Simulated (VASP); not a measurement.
# InSb (F-43m) in VASP: single point with PBE

Aim: the single point of InSb with PBE.

All numbers are computed with VASP 6.6.1; they aren't measurements. Logs are shortened: lines on timing, memory, paths and dates and some standing lists are left out, and cuts for length are marked.

**Experimental background.**

From “Electronic Structure and Epitaxy of CdTe Shells on InSb Nanowires”, 2021, arxiv:2111.05126, for a bulk crystal of InSb: band gap 0.24 eV.

The runs below are set against these values where they give the same quantity.

### Step 1. The cell of the first run

It takes space group F-43m (No. 216, cubic). Conventional cell: a = 6.635 Å, b = 6.635 Å, c = 6.635 Å, α = 90.00°, β = 90.00°, γ = 90.00°. In (site symmetry -43m) has 4 Sb at 2.87 Å within 3.8 Å. Sb (site symmetry -43m) has 4 In at 2.87 Å within 3.8 Å.

### Step 2. Single point, PBE

Input file INCAR:

```
SYSTEM = InSb
PREC = Accurate
ENCUT = 500
EDIFF = 1E-6
ISMEAR = 0
SIGMA = 0.1
LREAL = .FALSE.
LASPH = .TRUE.
NELM = 120
ALGO = Normal
ISIF = 2
LWAVE = .FALSE.
LCHARG = .FALSE.
GGA = PE
NBANDS = 16
GGA_COMPAT = .FALSE.
```

Input file KPOINTS:

```
Automatic mesh
0
G
  12 12 12
  0 0 0
```

Input file POSCAR:

```
InSb
1.0
    0.0000000000      3.3172739731      3.3172739731
    3.3172739731      0.0000000000      3.3172739731
    3.3172739731      3.3172739731      0.0000000000
In Sb
1 1
Direct
    0.0000000000      0.0000000000      0.0000000000
    0.7500000000      0.7500000000      0.7500000000
```

Potentials or basis: VASP PAW PBE potentials, release 64 (In_d, Sb).

On the command line:

```
cat potpaw_PBE.64/In_d/POTCAR potpaw_PBE.64/Sb/POTCAR > POTCAR
mpirun -np 1 vasp_std > vasp.out
```

OUTCAR:

```text
SYSTEM = InSb
   PREC = Accurate
   ENCUT = 500
   EDIFF = 1E-6
   ISMEAR = 0
   LREAL = .FALSE.
   LASPH = .TRUE.
   NELM = 120
   ISIF = 2
   GGA = PE

 ion  position               nearest neighbor table
   1  0.000  0.000  0.000-   2 2.87   2 2.87   2 2.87   2 2.87
   2  0.750  0.750  0.750-   1 2.87   1 2.87   1 2.87   1 2.87

  LATTYP: Found a face centered cubic cell.
 ALAT       =     6.6345479462

  Lattice vectors:

 A1 = (   0.0000000000,   3.3172739731,   3.3172739731)
 A2 = (   3.3172739731,   0.0000000000,   3.3172739731)
 A3 = (   3.3172739731,   3.3172739731,   0.0000000000)

Analysis of symmetry for initial positions (statically):
=====================================================================
 Subroutine PRICEL returns:
 Original cell was already a primitive cell.

 Routine SETGRP: Setting up the symmetry group for a
 face centered cubic supercell.

 Subroutine GETGRP returns: Found 24 space group operations
 (whereof 24 operations were pure point group operations)
 out of a pool of 48 trial point group operations.

The static configuration has the point symmetry T_d .

Analysis of symmetry for dynamics (positions and initial velocities):
=====================================================================
 Subroutine PRICEL returns:
 Original cell was already a primitive cell.

 Routine SETGRP: Setting up the symmetry group for a
 face centered cubic supercell.

 Subroutine GETGRP returns: Found 24 space group operations
 (whereof 24 operations were pure point group operations)
 out of a pool of 48 trial point group operations.

The dynamic configuration has the point symmetry T_d .

 Subroutine INISYM returns: Found 24 space group operations
 (whereof 24 operations are pure point group operations),
 and found     1 'primitive' translations

----------------------------------------------------------------------------------------

                                     Primitive cell

  volume of cell :      73.0086

  direct lattice vectors                    reciprocal lattice vectors
     0.000000000  3.317273973  3.317273973    -0.150726170  0.150726170  0.150726170
     3.317273973  0.000000000  3.317273973     0.150726170 -0.150726170  0.150726170
     3.317273973  3.317273973  0.000000000     0.150726170  0.150726170 -0.150726170

  length of vectors
     4.691333843  4.691333843  4.691333843     0.261065384  0.261065384  0.261065384

  position of ions in fractional coordinates (direct lattice)
[... 79 lines left out ...]
   EDIFF  = 0.1E-05   stopping-criterion for ELM
   LREAL  =      F    real-space projection
   EDIFFG = 0.1E-04   stopping-criterion for IOM
   NSW    =      0    number of steps for IOM
   IBRION =     -1    ionic relax: 0-MD 1-quasi-New 2-CG
   NFREE  =      0    steps in history (QN), initial steepest desc. (CG)
   ISIF   =      2    stress and relaxation
   ISYM   =      2    0-nonsym 1-usesym 2-fastsym
   POTIM  = 0.5000    time-step for ionic-motion
   TEBEG  =    0.0;   TEEND  =   0.0 temperature during run
   PSTRESS=    0.0 pullay stress
   NELECT =      18.0000    total number of electrons
   NUPDOWN=      -1.0000    fix difference up-down
   EMIN   =  10.00;   EMAX   =-10.00  energy-range for DOS
   EFERMI =   0.00;   METHOD = LEGACY
   ISMEAR =     0;   SIGMA  =   0.10  broadening in eV -4-tet -1-fermi 0-gaus
   EFERMI_NEDOS =   21; number of points for ismear=-14 and -15
   IALGO  =     38    algorithm
   IMIX   =      4    mixing-type and parameters
     AMIX     =   0.40;   BMIX     =  1.00
     AMIX_MAG =   1.60;   BMIX_MAG =  1.00
  volume/ion in A,a.u.               =      36.50       246.34
  Fermi-wavevector in a.u.,A,eV,Ry     =   1.026536  1.939872 14.337504  1.053777
  Thomas-Fermi vector in A             =   2.160434
   LORBIT       =      0    0 simple, 1 ext, 2 COOP (PROOUT), +10 PAW based schemes
   GGA     = PE    functional components
   LHFCALC =     F    Hartree Fock is set to
   AEXX    =    0.0000 exact exchange contribution
   IVDW    =     0    specifies the selected vdW correction
   LEPSILON=     F    determine dielectric tensor
   LRPA    =     F    only Hartree local field effects (RPA)
 non-spin polarized calculation
 Gauss-broadening in eV      SIGMA  =   0.10
  energy-cutoff  :      500.00
  volume of cell :       73.01
 maximum number of plane-waves:      1880
 NGX is ok and might be reduce to    36

 number of electron      18.0000008 magnetization

 Free energy of the ion-electron system (eV)
  ---------------------------------------------------
  ext. energy  EPLUGINS =         0.00000000
  ---------------------------------------------------
  free energy    TOTEN  =        -6.95323176 eV

  energy without entropy =       -6.95307759  energy(sigma->0) =       -6.95315468

 E-fermi :   4.4428     XC(G=0):  -8.3844

 val. band max:        4.3814073775   @ k =   0.0000   0.0000   0.0000
 cond. band min:       4.8007377711   @ k =   0.5000   0.0000   0.0000
 fundamental gap:      0.4193303936
 Fermi energy:         4.4428339924

 k-point     1 :       0.0000    0.0000    0.0000
  band No.  band energies     occupation
      1     -10.0872      2.00000
      2     -10.0872      2.00000
      3     -10.0872      2.00000
      4     -10.0203      2.00000
      5     -10.0203      2.00000
      6      -5.9063      2.00000
[... 433 lines left out ...]
      3     -10.0683      2.00000
      4     -10.0212      2.00000
      5     -10.0192      2.00000
      6      -4.5772      2.00000
[... 8 lines left out ...]
     15      12.4872      0.00000
     16      12.8075      0.00000

 [... further k-points ...]

------------------------ aborting loop because EDIFF is reached ----------------------------------------

  FORCE on cell =-STRESS in cart. coord.  units (eV):
  Direction    XX          YY          ZZ          XY          YZ          ZX
  --------------------------------------------------------------------------------------
  -------------------------------------------------------------------------------------
  Total       -0.0070378     -0.0070378     -0.0070378      0.0000000      0.0000000     -0.0000000
  in kB       -0.1544440     -0.1544440     -0.1544440      0.0000000      0.0000000     -0.0000000
  external PRESSURE =      -0.1544440 kB  Pullay stress =       0.0000000 kB

 VOLUME and BASIS-vectors are now :
 -----------------------------------------------------------------------------
  energy-cutoff  :      500.00
  volume of cell :       73.01
      direct lattice vectors                 reciprocal lattice vectors
     0.000000000  3.317273973  3.317273973    -0.150726170  0.150726170  0.150726170
     3.317273973  0.000000000  3.317273973     0.150726170 -0.150726170  0.150726170
     3.317273973  3.317273973  0.000000000     0.150726170  0.150726170 -0.150726170

 POSITION                                       TOTAL-FORCE (eV/Angst)
 -----------------------------------------------------------------------------------
      0.00000      0.00000      0.00000        -0.000000     -0.000000     -0.000000
      4.97591      4.97591      4.97591         0.000000      0.000000      0.000000
 -----------------------------------------------------------------------------------
    total drift:                                0.000000      0.000000      0.000000

  FREE ENERGIE OF THE ION-ELECTRON SYSTEM (eV)
  ---------------------------------------------------
  free  energy   TOTEN  =        -6.9532317583 eV

  energy  without entropy=       -6.9530775943  energy(sigma->0) =       -6.95315468
```

OSZICAR:

```text
N       E                     dE             d eps       ncg     rms          rms(c)
DAV:   1     0.112326798771E+03    0.11233E+03   -0.76818E+03  2304   0.107E+03
DAV:   2     0.133066491562E+00   -0.11219E+03   -0.10867E+03  2640   0.275E+02
DAV:   3    -0.684195658562E+01   -0.69750E+01   -0.69528E+01  2832   0.714E+01
DAV:   4    -0.703999236825E+01   -0.19804E+00   -0.19800E+00  2968   0.139E+01
DAV:   5    -0.704994405250E+01   -0.99517E-02   -0.99515E-02  3320   0.252E+00    0.372E+00
DAV:   6    -0.696123290829E+01    0.88711E-01   -0.15034E-01  3392   0.558E+00    0.216E+00
DAV:   7    -0.695128649781E+01    0.99464E-02   -0.59979E-02  2992   0.217E+00    0.587E-01
DAV:   8    -0.695247362305E+01   -0.11871E-02   -0.69322E-03  3040   0.913E-01    0.213E-01
DAV:   9    -0.695312506269E+01   -0.65144E-03   -0.88039E-04  2808   0.248E-01    0.702E-02
DAV:  10    -0.695318426595E+01   -0.59203E-04   -0.50850E-05  3128   0.474E-02    0.314E-02
DAV:  11    -0.695322982155E+01   -0.45556E-04   -0.82121E-05  2608   0.557E-02    0.216E-02
DAV:  12    -0.695323098167E+01   -0.11601E-05   -0.12269E-06  2744   0.731E-03    0.695E-03
DAV:  13    -0.695323175827E+01   -0.77660E-06   -0.16108E-06  2720   0.744E-03
   1 F= -.69532318E+01 E0= -.69531547E+01  d E =-.154164E-03
```

Run time: 49 s. Hardware: 1 thread of Intel Xeon 8481C, shared host; peak memory 0.25 GiB.

Results:

* Free energy: -6.9532 eV
* Pressure: 0.0 GPa
* Band gap on the k mesh: zero (filled and empty bands touch)

Caveat: semilocal functionals underestimate gaps, and a narrow one can read as zero; spin-orbit coupling is left out, which moves the levels of the heavy elements.

### Step 3. Against experiment

Step 2. A measured gap of InSb is 0.24 eV (quoted in “Electronic Structure and Epitaxy of CdTe Shells on InSb Nanowires”, 2021, arxiv:2111.05126); the calculated 0.00 eV misses it by -0.24 eV. Spin-orbit coupling on In, Sb is left out. The value is that of PBE on a finite k mesh, which can miss the band edges, without temperature or zero-point motion. Semilocal functionals fall short of measured gaps as a rule.

The gap in the log of VASP goes by the Fermi energy; the results here count the filled bands.